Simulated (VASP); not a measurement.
# Si9Cl2O16 in VASP: notebook, part 2 of 2

VASP 6.6.1. The steps go on from the part before.

## 4. Single point, PBEsol

INCAR reads:

```
SYSTEM = Si9Cl2O16
PREC = Accurate ; ENCUT = 520
EDIFF = 1E-6 ; ISMEAR = -1
SIGMA = 0.05 ; LREAL = Auto
LASPH = .TRUE. ; NELM = 80
ALGO = Normal ; ISIF = 2
LWAVE = .FALSE. ; LCHARG = .TRUE.
GGA = PS ; LELF = .TRUE.
LVHAR = .TRUE. ; NBANDS = 92
```

KPOINTS reads:

```
Automatic mesh
0
G
  2 2 1
  0 0 0
```

POSCAR reads:

```
Si9Cl2O16
1.0
    5.8463590000      0.0000000000      0.0000000000
    0.0000000000      5.3080000000      0.0000000000
    0.0000000000      0.0000000000     15.7098270000
Si O Cl
9 16 2
Direct
    0.0000000000      0.0000000000      0.0636544247
    0.4999999145      0.2500000000      0.0636544247
    0.4985745829      0.0042029013      0.2583937430
   -0.0058840040      0.2464365109      0.2603691307
    0.0000000000      0.5000000000      0.0636544247
    0.4999999145      0.7500000000      0.0636544247
    0.5104623236      0.5013666164      0.2837385797
    0.0046533235      0.7312336096      0.2551203778
    0.7137105333      0.8323662396      0.3961160744
    0.0091149038     -0.0018016202      0.1813316595
    0.1943999676      0.2500000000      0.0636544247
    0.4938897868      0.0014208742      0.1357139706
    0.8056000324      0.2500000000      0.0636544247
    0.5233828439      0.0277198568      0.3647756274
    0.6933034732      0.2579206858      0.2480512994
   -0.0410344284     -0.0375450264      0.3356288392
    0.3057595334      0.2545636775      0.2618113490
    0.0077812533      0.4969491334      0.1743074574
    0.1943999676      0.7500000000      0.0636544247
    0.4967719225      0.4998366616      0.1258356951
    0.8056000324      0.7500000000      0.0636544247
    0.5931501983      0.5574165411      0.3836381521
    0.6926950603      0.7443926149      0.2439957486
   -0.0010322664      0.4921525998      0.3252816852
    0.3088087817      0.7453234740      0.2599931240
    1.1721515904      0.8390237378      0.5211408121
    0.7132018407      0.8796151093      0.5296914473
```

The run is started by

```bash
$ cat potpaw_PBE.64/Si/POTCAR potpaw_PBE.64/O/POTCAR potpaw_PBE.64/Cl/POTCAR > POTCAR
$ mpirun -np 1 vasp_std > vasp.out
```

Run time: 3.4 min. Hardware: 1 thread of Intel Xeon 6975P-C (Granite Rapids), shared host; peak memory 0.53 GiB.

Results (log left out):

| Quantity | Value |
| --- | --- |
| Free energy | -195.0287 eV |
| Largest force | 5.217 eV/Å |
| Band gap on the k mesh | zero (filled and empty bands overlap) |

Forces in eV/Å, atoms in the order of the input:
```
Si   0.230  0.064  5.155
Si  -0.157 -1.548 -0.539
Si  -0.065 -0.027 -0.642
Si  -0.041 -0.084 -0.148
Si   0.203 -0.071  5.213
Si  -0.128  1.606 -0.443
Si  -0.094 -0.048 -0.501
Si   0.040  0.143 -0.188
Si   0.474  0.816  1.020
O    0.027  0.026  0.107
O   -1.731 -0.323 -2.564
O   -0.016  0.007  0.220
O    1.595 -0.348 -2.153
O    0.010 -0.028  0.241
O   -0.115  0.079 -0.005
O    0.024 -0.015 -0.039
O   -0.068  0.099  0.000
O    0.029 -0.065  0.123
O   -1.742  0.312 -2.482
O   -0.020 -0.008  0.295
O    1.616  0.336 -2.128
O   -0.449 -0.753 -0.145
O   -0.130 -0.048  0.140
O   -0.046  0.070  0.065
O    0.090 -0.054  0.005
Cl   0.221  0.166  0.190
Cl   0.244 -0.302 -0.797
```

Levels at points of the mesh, in eV from the Fermi level:
| k point | band 71 | band 72 | band 73 | band 74 | band 75 | band 76 |
| --- | --- | --- | --- | --- | --- | --- |
| (0.00, 0.00, 0.00) | -0.96 | -0.80 | 0.01 | 0.17 | 0.52 | 1.20 |
| (0.50, 0.00, 0.00) | -0.96 | -0.88 | -0.84 | 0.25 | 0.75 | 1.92 |
| (0.00, 0.50, 0.00) | -0.88 | -0.86 | -0.40 | 0.17 | 0.65 | 0.69 |
| (0.50, 0.50, 0.00) | -0.98 | -0.95 | -0.41 | 0.00 | 0.51 | 0.55 |

Caveat: the k points lie up to 0.59 Å⁻¹ apart; the PAW data sets were made with another functional, which shifts forces and pressure a little.

## 5. Single point, PBEsol

INCAR reads:

```
PREC = Accurate
ENCUT = 520
EDIFF = 1E-7
ISMEAR = -1
SIGMA = 0.05
LREAL = Auto
LASPH = T
NELM = 60
ALGO = Normal
ISIF = 2
LWAVE = F
LCHARG = T
GGA = PS
LELF = T
LVHAR = T
NBANDS = 92
```

KPOINTS reads:

```
regular mesh
0
Gamma
  2 2 1
```

POSCAR reads:

```
Si9Cl2O16
1.0
    5.8463590000      0.0000000000      0.0000000000
    0.0000000000      5.3080000000      0.0000000000
    0.0000000000      0.0000000000     15.7098270000
Si O Cl
9 16 2
Direct
    0.0000000000      0.0000000000      0.0636544247
    0.4999999145      0.2500000000      0.0636544247
    0.4980559695     -0.0075092313      0.2557501111
   -0.0023144319      0.2553391108      0.2562059404
    0.0000000000      0.5000000000      0.0636544247
    0.4999999145      0.7500000000      0.0636544247
    0.5113492004      0.4901109646      0.2927513460
    0.0005192976      0.7320685757      0.2552066296
    0.7554905540      0.9520231726      0.4063932722
    0.0063028972     -0.0041712509      0.1809119222
    0.1943999676      0.2500000000      0.0636544247
    0.4946466681     -0.0016335720      0.1349925750
    0.8056000324      0.2500000000      0.0636544247
    0.5143271222     -0.0078897890      0.3644137520
    0.6927571502      0.2477038433      0.2471715952
   -0.0292683019     -0.0082528259      0.3366351520
    0.3048637622      0.2445941974      0.2596268565
    0.0061424555      0.4959415976      0.1733568422
    0.1943999676      0.7500000000      0.0636544247
    0.4976122746      0.4995800678      0.1244202116
    0.8056000324      0.7500000000      0.0636544247
    0.5757432960      0.4890378674      0.3907200251
    0.6932494224      0.7376902788      0.2477008817
   -0.0018792893      0.4945184627      0.3238950372
    0.3060581808      0.7402954032      0.2587868727
    1.1708037430      0.8750704597      0.5170380298
    0.6975001022      0.8982343632      0.5318413118
```

The run is started by

```bash
$ cat potpaw_PBE.64/Si/POTCAR potpaw_PBE.64/O/POTCAR potpaw_PBE.64/Cl/POTCAR > POTCAR
$ mpirun -np 1 vasp_std > vasp.out
```

It took 3.9 min on 1 thread of Intel Xeon 6975P-C (Granite Rapids), shared host; peak memory 0.53 GiB.

The run converged. Its results:

```yaml
Free_energy: -192.6842 eV
Largest_force: 5.269 eV/Å
```

Forces in eV/Å, atoms in the order of the input:
```
Si   0.166 -0.027  5.266
Si  -0.101 -1.934 -0.340
Si  -0.034  0.046 -0.202
Si   0.010 -0.154  0.033
Si   0.149 -0.032  5.065
Si  -0.105  1.749 -0.389
Si  -0.106  0.130 -0.351
Si   0.065  0.148 -0.040
Si  -0.131 -1.256  0.300
O    0.016  0.032 -0.033
O   -1.651 -0.392 -2.618
O   -0.003  0.029  0.064
O    1.539 -0.399 -2.322
O    0.072  0.351  0.190
O   -0.010  0.076  0.046
O    0.043 -0.159 -0.085
O   -0.002  0.109  0.008
O    0.016  0.008  0.008
O   -1.679  0.252 -2.614
O   -0.005  0.006  0.099
O    1.555  0.276 -2.318
O    0.132  0.750  0.260
O    0.027  0.057 -0.048
O    0.013  0.013  0.107
O    0.007 -0.014 -0.018
Cl  -0.025  0.110  0.021
Cl   0.042  0.226 -0.088
```

Levels at points of the mesh, in eV from the Fermi level:
| k point | band 71 | band 72 | band 73 | band 74 | band 75 | band 76 |
| --- | --- | --- | --- | --- | --- | --- |
| (0.00, 0.00, 0.00) | -0.32 | -0.13 | 0.01 | 0.06 | 0.53 | 1.17 |
| (0.50, 0.00, 0.00) | -0.80 | -0.37 | -0.13 | 0.26 | 0.77 | 1.86 |
| (0.00, 0.50, 0.00) | -0.81 | -0.35 | -0.31 | 0.06 | 0.65 | 0.69 |
| (0.50, 0.50, 0.00) | -0.90 | -0.41 | -0.30 | 0.05 | 0.50 | 0.55 |

Caveat: the k points lie up to 0.59 Å⁻¹ apart; the PAW data sets were made with another functional, which shifts forces and pressure a little.

## 6. The runs side by side

```csv
cell,gap on the mesh (eV),largest force (eV/Å)
"as given, atomic positions A",none,5.80
"as given, atomic positions B",none,5.98
"as given, atomic positions C",none,5.22
"as given, atomic positions D",-,5.27
```

Alike in all rows: task single point; level PBEsol; potentials or basis VASP PAW PBE potentials, release 64 (Si, O, Cl); no spin polarisation; k mesh 2 × 2 × 1; cutoff (eV) 520; smearing fermi-dirac 0.05 eV.

Caveats: all runs use coarse meshes; the PAW data sets were made with another functional, which shifts forces and pressure a little.

Absolute energies hang on the potentials; compare differences alone.
